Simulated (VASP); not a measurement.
# AlCo (rocksalt type) (Fm-3m) in VASP: notebook

AlCo (rocksalt type) is run at these levels: LDA; tasks: single point.

Program: VASP 6.6.1. These are calculated values, not measurements. Logs are shortened: lines on timing, memory, paths and dates and some standing lists are left out, and cuts for length are marked.

### Step 1. The cell of the first run

It takes space group Fm-3m (No. 225, cubic). Conventional cell: a = 3.835 Å, b = 3.835 Å, c = 3.835 Å, α = 90.00°, β = 90.00°, γ = 90.00°. Within 2.5 Å of Co (site symmetry m-3m) lie 6 Al at 1.92 Å. Within 2.5 Å of Al (site symmetry m-3m) lie 6 Co at 1.92 Å.

### Step 2. Single point, LDA (7.05 Å³/atom)

INCAR

```
  PREC = Accurate
  ENCUT = 520
  EDIFF = 1E-6
  ISMEAR = -1
  SIGMA = 0.08
  LREAL = F
  LASPH = T
  NELM = 80
  ALGO = Normal
  ISIF = 2
  LWAVE = F
  LCHARG = F
  NBANDS = 13
```

KPOINTS

```
regular mesh
0
Gamma
  15 15 15
```

POSCAR

```
AlCo
1.0
    0.0000000000      1.9174779509      1.9174779509
    1.9174779509      0.0000000000      1.9174779509
    1.9174779509      1.9174779509      0.0000000000
Co Al
1 1
Direct
    0.0000000000      0.0000000000      0.0000000000
    0.5000000000      0.5000000000      0.5000000000
```

Potentials or basis: VASP PAW LDA potentials, release 64 (Co, Al).

Started as:

```bash
> cat potpaw_LDA.64/Co/POTCAR potpaw_LDA.64/Al/POTCAR > POTCAR
> mpirun -np 1 vasp_std > vasp.out
```

OUTCAR:

```text
PREC = Accurate
   ENCUT = 520
   EDIFF = 1E-6
   ISMEAR = -1
   LREAL = F
   LASPH = T
   NELM = 80
   ISIF = 2

 ion  position               nearest neighbor table
   1  0.000  0.000  0.000-   2 1.92   2 1.92   2 1.92   2 1.92   2 1.92   2 1.92
   2  0.500  0.500  0.500-   1 1.92   1 1.92   1 1.92   1 1.92   1 1.92   1 1.92

  LATTYP: Found a face centered cubic cell.
 ALAT       =     3.8349559018

  Lattice vectors:

 A1 = (   0.0000000000,   1.9174779509,   1.9174779509)
 A2 = (   1.9174779509,   0.0000000000,   1.9174779509)
 A3 = (   1.9174779509,   1.9174779509,   0.0000000000)

Analysis of symmetry for initial positions (statically):
=====================================================================
 Subroutine PRICEL returns:
 Original cell was already a primitive cell.

 Routine SETGRP: Setting up the symmetry group for a
 face centered cubic supercell.

 Subroutine GETGRP returns: Found 48 space group operations
 (whereof 48 operations were pure point group operations)
 out of a pool of 48 trial point group operations.

The static configuration has the point symmetry O_h .

Analysis of symmetry for dynamics (positions and initial velocities):
=====================================================================
 Subroutine PRICEL returns:
 Original cell was already a primitive cell.

 Routine SETGRP: Setting up the symmetry group for a
 face centered cubic supercell.

 Subroutine GETGRP returns: Found 48 space group operations
 (whereof 48 operations were pure point group operations)
 out of a pool of 48 trial point group operations.

The dynamic configuration has the point symmetry O_h .

 Subroutine INISYM returns: Found 48 space group operations
 (whereof 48 operations are pure point group operations),
 and found     1 'primitive' translations

----------------------------------------------------------------------------------------

                                     Primitive cell

  volume of cell :      14.1001

  direct lattice vectors                    reciprocal lattice vectors
     0.000000000  1.917477951  1.917477951    -0.260759191  0.260759191  0.260759191
     1.917477951  0.000000000  1.917477951     0.260759191 -0.260759191  0.260759191
     1.917477951  1.917477951  0.000000000     0.260759191  0.260759191 -0.260759191

  length of vectors
     2.711723324  2.711723324  2.711723324     0.451648168  0.451648168  0.451648168

  position of ions in fractional coordinates (direct lattice)
     0.000000000  0.000000000  0.000000000
     0.500000000  0.500000000  0.500000000

  ion indices of the primitive-cell ions
   primitive index   ion index
                 1           1
                 2           2

----------------------------------------------------------------------------------------

 KPOINTS: regular mesh

Automatic generation of k-mesh.
 Grid dimensions read from file:
 generate k-points for:   15   15   15

 Generating k-lattice:

  Cartesian coordinates                     Fractional coordinates (reciprocal lattice)
    -0.017383946  0.017383946  0.017383946     0.066666667  0.000000000  0.000000000
     0.017383946 -0.017383946  0.017383946     0.000000000  0.066666667  0.000000000
     0.017383946  0.017383946 -0.017383946     0.000000000  0.000000000  0.066666667

  Length of vectors
     0.030109878  0.030109878  0.030109878

  Shift w.r.t. Gamma in fractional coordinates (k-lattice)
     0.000000000  0.000000000  0.000000000

 Subroutine IBZKPT returns following result:
 ===========================================

 Found    120 irreducible k-points:

 Following reciprocal coordinates:
            Coordinates               Weight
  0.000000  0.000000  0.000000      1.000000
  0.066667  0.000000  0.000000      8.000000
  0.133333  0.000000  0.000000      8.000000
  0.200000  0.000000  0.000000      8.000000
  0.266667  0.000000  0.000000      8.000000
  0.333333  0.000000  0.000000      8.000000
[... 16 lines left out ...]
  0.133333  0.133333  0.000000      6.000000
  0.200000  0.133333  0.000000     24.000000
 [... further k-points ...]
   k-points           NKPTS =    120   k-points in BZ     NKDIM =    120   number of bands    NBANDS=     13
   number of dos      NEDOS =    301   number of ions     NIONS =      2
   total plane-waves  NPLWV =   8000
   dimension x,y,z NGX =    20 NGY =   20 NGZ =   20
   dimension x,y,z NGXF=    40 NGYF=   40 NGZF=   40
   ions per type =               1   1
   NGX,Y,Z   is equivalent  to a cutoff of  12.26, 12.26, 12.26 a.u.
   NGXF,Y,Z  is equivalent  to a cutoff of  24.52, 24.52, 24.52 a.u.
 SYSTEM =  unknown system
   PREC   = accura    normal or accurate (medium, high low for compatibility)
   ISTART =      0    job   : 0-new  1-cont  2-samecut
   ICHARG =      2    charge: 1-file 2-atom 10-const
   ISPIN  =      1    spin polarized calculation?
   LNONCOLLINEAR =      F non collinear calculations
   LSORBIT =      F    spin-orbit coupling
   LASPH  =      T    aspherical Exc in radial PAW
   ENCUT  =  520.0 eV  38.22 Ry    6.18 a.u.   5.04  5.04  5.04*2*pi/ulx,y,z
   NELM   =     80;   NELMIN=  2; NELMDL= -5     # of ELM steps
   EDIFF  = 0.1E-05   stopping-criterion for ELM
   LREAL  =      F    real-space projection
[... 7 lines left out ...]
   TEBEG  =    0.0;   TEEND  =   0.0 temperature during run
   PSTRESS=    0.0 pullay stress
   NELECT =      12.0000    total number of electrons
   NUPDOWN=      -1.0000    fix difference up-down
   EMIN   =  10.00;   EMAX   =-10.00  energy-range for DOS
   EFERMI =   0.00;   METHOD = LEGACY
   ISMEAR =    -1;   SIGMA  =   0.08  broadening in eV -4-tet -1-fermi 0-gaus
   EFERMI_NEDOS =   21; number of points for ismear=-14 and -15
   IALGO  =     38    algorithm
   IMIX   =      4    mixing-type and parameters
     AMIX     =   0.40;   BMIX     =  1.00
     AMIX_MAG =   1.60;   BMIX_MAG =  1.00
  volume/ion in A,a.u.               =       7.05        47.58
  Fermi-wavevector in a.u.,A,eV,Ry     =   1.551416  2.931751 32.747739  2.406891
  Thomas-Fermi vector in A             =   2.655938
   LORBIT       =      0    0 simple, 1 ext, 2 COOP (PROOUT), +10 PAW based schemes
   GGA     = CA    functional components
   LHFCALC =     F    Hartree Fock is set to
   AEXX    =    0.0000 exact exchange contribution
   IVDW    =     0    specifies the selected vdW correction
   LEPSILON=     F    determine dielectric tensor
   LRPA    =     F    only Hartree local field effects (RPA)
 non-spin polarized calculation
  energy-cutoff  :      520.00
  volume of cell :       14.10
 maximum number of plane-waves:       388
   NGX =  9   NGY =  9   NGZ =  9

 number of electron      11.9999993 magnetization

 Free energy of the ion-electron system (eV)
  ---------------------------------------------------
  ext. energy  EPLUGINS =         0.00000000
  ---------------------------------------------------
  free energy    TOTEN  =        -5.69545198 eV

  energy without entropy =       -5.68635157  energy(sigma->0) =       -5.69090178

 E-fermi :  19.3887     XC(G=0): -15.0568

 val. band max:       19.3828908744   @ k =  -0.3333   0.4000   0.1333
 cond. band min:      19.4521540098   @ k =  -0.4000   0.3333   0.0667
 fundamental gap:      0.0692631355
 Fermi energy:        19.3886571359

 k-point     1 :       0.0000    0.0000    0.0000
  band No.  band energies     occupation
      1       4.3399      2.00000
      2      14.6440      2.00000
      3      14.6440      2.00000
      4      14.6440      2.00000
      5      15.3906      2.00000
      6      15.3906      2.00000
      7      31.8702      0.00000
      8      32.6138      0.00000
      9      32.6138      0.00000
     10      32.6138      0.00000
     11      34.8104      0.00000
     12      34.8104      0.00000
     13      34.8104      0.00000

 k-point     2 :       0.0667    0.0000    0.0000
  band No.  band energies     occupation
      1       4.4856      2.00000
      2      14.5462      2.00000
      3      14.7020      2.00000
      4      14.7020      2.00000
      5      15.3856      2.00000
      6      15.3856      2.00000
      7      30.9634      0.00000
      8      32.2483      0.00000
      9      32.4450      0.00000
     10      32.4450      0.00000
     11      35.0633      0.00000
     12      35.0633      0.00000
     13      35.9897      0.00000

 k-point     3 :       0.1333    0.0000    0.0000
  band No.  band energies     occupation
      1       4.9162      2.00000
      2      14.2759      2.00000
      3      14.8186      2.00000
      4      14.8186      2.00000
      5      15.4282      2.00000
      6      15.4282      2.00000
      7      28.8522      0.00000
      8      32.0343      0.00000
      9      32.0343      0.00000
     10      32.3576      0.00000
     11      35.6440      0.00000
     12      35.6440      0.00000
     13      37.5929      0.00000
[... 305 lines left out ...]
 k-point    23 :       0.1333    0.1333    0.0000
  band No.  band energies     occupation
      1       5.1069      2.00000
      2      14.0968      2.00000
      3      15.0039      2.00000
      4      15.0039      2.00000
      5      15.1089      2.00000
      6      15.5650      2.00000
      7      30.0518      0.00000
      8      30.0518      0.00000
      9      30.6989      0.00000
     10      32.6204      0.00000
     11      35.9494      0.00000
     12      36.7988      0.00000
     13      36.7988      0.00000

 k-point    24 :       0.2000    0.1333    0.0000
  band No.  band energies     occupation
      1       5.6175      2.00000
      2      13.8067      2.00000
      3      14.8857      2.00000
      4      15.1333      2.00000
      5      15.3063      2.00000
      6      15.7362      2.00000
      7      28.1717      0.00000
      8      29.2271      0.00000
      9      30.9514      0.00000
     10      33.0750      0.00000
     11      34.1133      0.00000
     12      37.0241      0.00000
     13      37.4192      0.00000

 [... further k-points ...]

------------------------ aborting loop because EDIFF is reached ----------------------------------------

  FORCE on cell =-STRESS in cart. coord.  units (eV):
  Direction    XX          YY          ZZ          XY          YZ          ZX
  --------------------------------------------------------------------------------------
  -------------------------------------------------------------------------------------
  Total       25.4333561     25.4333561     25.4333561      0.0000000      0.0000000      0.0000000
  in kB     2889.9685935   2889.9685935   2889.9685935      0.0000000      0.0000000      0.0000000
  external PRESSURE =    2889.9685935 kB  Pullay stress =       0.0000000 kB

 VOLUME and BASIS-vectors are now :
 -----------------------------------------------------------------------------
  energy-cutoff  :      520.00
  volume of cell :       14.10
      direct lattice vectors                 reciprocal lattice vectors
     0.000000000  1.917477951  1.917477951    -0.260759191  0.260759191  0.260759191
     1.917477951  0.000000000  1.917477951     0.260759191 -0.260759191  0.260759191
     1.917477951  1.917477951  0.000000000     0.260759191  0.260759191 -0.260759191

 POSITION                                       TOTAL-FORCE (eV/Angst)
 -----------------------------------------------------------------------------------
      0.00000      0.00000      0.00000         0.000000      0.000000     -0.000000
      1.91748      1.91748      1.91748        -0.000000     -0.000000      0.000000
 -----------------------------------------------------------------------------------
    total drift:                                0.000000     -0.000000     -0.000000

  FREE ENERGIE OF THE ION-ELECTRON SYSTEM (eV)
  ---------------------------------------------------
  free  energy   TOTEN  =        -5.6954519832 eV

  energy  without entropy=       -5.6863515703  energy(sigma->0) =       -5.69090178
```

Wall time 16 s (1 thread of Intel Xeon 8259CL, shared host); peak memory 0.14 GiB.

What came out:

```yaml
Free_energy: -5.6955 eV
Pressure: 289.0 GPa
Band_gap_on_the_k_mesh: zero (bands 6 and 7 overlap by 0.16 eV)
```

Caveat: the cell stands under pressure; the run has no spin polarisation. Spin polarisation is off, so any magnetic state and its effect on volume and gap are missing.

### Step 3. Single point, LDA (7.05 Å³/atom)

INCAR

```
SYSTEM = AlCo
ALGO = Normal
EDIFF = 1E-6
ENCUT = 520
ISIF = 2
ISMEAR = -1
LASPH = .True.
LCHARG = .True.
LELF = .True.
LREAL = .False.
LVHAR = .True.
LWAVE = .False.
NBANDS = 13
NELM = 80
PREC = Accurate
SIGMA = 0.08
```

KPOINTS

```
k-points
0
Gamma
  15 15 15
  0 0 0
```

POSCAR is that of step 2.

Potentials or basis: VASP PAW LDA potentials, release 64 (Co, Al).

Started as:

```bash
> cat potpaw_LDA.64/Co/POTCAR potpaw_LDA.64/Al/POTCAR > POTCAR
> mpirun -np 1 vasp_std > vasp.out
```

Run time: 17 s. Hardware: 1 thread of Intel Xeon 8259CL, shared host; peak memory 0.14 GiB.

It converged, with:

```
Free energy            : -5.6955 eV
Pressure               : 289.0 GPa
Band gap on the k mesh : zero (bands 6 and 7 overlap by 0.16 eV)
```

Levels at points of the mesh, in eV from the Fermi level:
```tsv
k point	band 4	band 5	band 6	band 7	band 8	band 9
(0.00, 0.00, 0.00)	-4.74	-4.00	-4.00	12.48	13.23	13.23
```

Caveat: the cell stands under pressure; the run has no spin polarisation.

### Step 4. Single point, LDA (8.20 Å³/atom)

This run uses another cell than the first one, of 8.20 Å³/atom.

INCAR

```
ALGO = Normal
EDIFF = 1E-6
ENCUT = 520
GGA = CA
ISIF = 2
ISMEAR = -1
LASPH = T
LCHARG = T
LELF = T
LREAL = F
LVHAR = T
LWAVE = F
NBANDS = 13
NELM = 80
PREC = Accurate
SIGMA = 0.08
```

KPOINTS

```
k-points
0
Gamma
  15 15 15
```

POSCAR

```
AlCo
1.0
    0.0000000000      2.0168308394      2.0168308394
    2.0168308394      0.0000000000      2.0168308394
    2.0168308394      2.0168308394      0.0000000000
Co Al
1 1
Direct
    0.0000000000      0.0000000000      0.0000000000
    0.5000000000      0.5000000000      0.5000000000
```

Started as:

```bash
> cat potpaw_LDA.64/Co/POTCAR potpaw_LDA.64/Al/POTCAR > POTCAR
> mpirun -np 1 vasp_std > vasp.out
```

Run time: 21 s. Hardware: 1 thread of Intel Xeon 8259CL, shared host; peak memory 0.15 GiB.

It converged, with:

```
Free energy            : -8.8297 eV
Pressure               : 159.2 GPa
Band gap on the k mesh : zero (bands 6 and 7 overlap by 0.16 eV)
```

Levels at points of the mesh, in eV from the Fermi level:
```
           k point  band 3  band 4  band 5  band 6  band 7  band 8  band 9  band 10
(0.00, 0.00, 0.00)   -3.61   -3.61   -3.07   -3.07   11.56   11.56   11.56    12.64
```

Caveat: the cell stands under pressure; the run has no spin polarisation.

### Step 5. Single point, LDA (8.20 Å³/atom)

This run uses another cell than the first one, of 8.20 Å³/atom.

INCAR

```
  PREC = Accurate
  ENCUT = 520
  EDIFF = 1E-7
  ISMEAR = -1
  SIGMA = 0.08
  LREAL = F
  LASPH = T
  NELM = 80
  ALGO = Normal
  ISIF = 2
  LWAVE = F
  LCHARG = F
  NBANDS = 13
```

KPOINTS

```
Automatic mesh
0
Gamma
  15 15 15
```

POSCAR is that of step 4.

Started as:

```bash
> cat potpaw_LDA.64/Co/POTCAR potpaw_LDA.64/Al/POTCAR > POTCAR
> mpirun -np 1 vasp_std > vasp.out
```

Run time: 24 s. Hardware: 1 thread of Intel Xeon 8259CL, shared host; peak memory 0.15 GiB.

Results (log left out):

| Item | Value |
| --- | --- |
| Free energy | -8.8297 eV |
| Pressure | 159.2 GPa |
| Band gap on the k mesh | zero (bands 6 and 7 overlap by 0.16 eV) |

Levels at points of the mesh, in eV from the Fermi level:
```
           k point  band 2  band 3  band 4  band 5  band 6  band 7  band 8  band 9  band 10  band 11
(0.00, 0.00, 0.00)   -3.61   -3.61   -3.61   -3.07   -3.07   11.56   11.56   11.56    12.64    14.38
```

Caveat: the cell stands under pressure; the run has no spin polarisation. Spin polarisation is off, so any magnetic state and its effect on volume and gap are missing.

### Step 6. Single point, LDA (9.23 Å³/atom)

This run uses another cell than the first one, of 9.23 Å³/atom.

INCAR

```
SYSTEM = AlCo
  PREC = Accurate
  ENCUT = 520
  EDIFF = 1E-6
  ISMEAR = -1
  SIGMA = 0.08
  LREAL = .False.
  LASPH = .True.
  NELM = 100
  ALGO = Normal
  ISIF = 2
  LWAVE = .False.
  LCHARG = .False.
  GGA = CA
  NBANDS = 13
```

KPOINTS

```
Automatic mesh
0
Gamma
  15 15 15
  0 0 0
```

POSCAR

```
AlCo
1.0
    0.0000000000      2.0975886015      2.0975886015
    2.0975886015      0.0000000000      2.0975886015
    2.0975886015      2.0975886015      0.0000000000
Co Al
1 1
Direct
    0.0000000000      0.0000000000      0.0000000000
    0.5000000000      0.5000000000      0.5000000000
```

Potentials or basis: VASP PAW LDA potentials, release 64 (Co, Al).

Started as:

```bash
> cat potpaw_LDA.64/Co/POTCAR potpaw_LDA.64/Al/POTCAR > POTCAR
> mpirun -np 1 vasp_std > vasp.out
```

Run time: 25 s. Hardware: 1 thread of Intel Xeon 8259CL, shared host; peak memory 0.15 GiB.

The run converged. Its results:

```
Free energy            : -10.4051 eV
Pressure               : 92.4 GPa
Band gap on the k mesh : zero (bands 6 and 7 overlap by 0.15 eV)
```

Levels at points of the mesh, in eV from the Fermi level:
| k point | band 2 | band 3 | band 4 | band 5 | band 6 | band 7 | band 8 | band 9 | band 10 | band 11 |
| --- | --- | --- | --- | --- | --- | --- | --- | --- | --- | --- |
| (0.00, 0.00, 0.00) | -2.91 | -2.91 | -2.91 | -2.50 | -2.50 | 10.39 | 10.39 | 10.39 | 12.62 | 13.61 |

Caveat: the cell stands under pressure; the run has no spin polarisation.

### Step 7. Overview

| cell | gap on the mesh (eV) | pressure (GPa) |
| --- | --- | --- |
| a = 2.712 Å, angles 60.0°, 2 atoms | none | 289.0 |
| a = 2.852 Å, angles 60.0°, 2 atoms | none | 159.2 |
| a = 2.966 Å, angles 60.0°, 2 atoms | none | 92.4 |

Alike in all rows: task single point; level LDA; potentials or basis VASP PAW LDA potentials, release 64 (Co, Al); no spin polarisation; k mesh 15 × 15 × 15; cutoff (eV) 520; smearing fermi-dirac 0.08 eV.

Caveats: the cell stands under pressure; the run has no spin polarisation.

Total energies depend on the potentials used, so only differences within one code and one set of settings carry meaning.
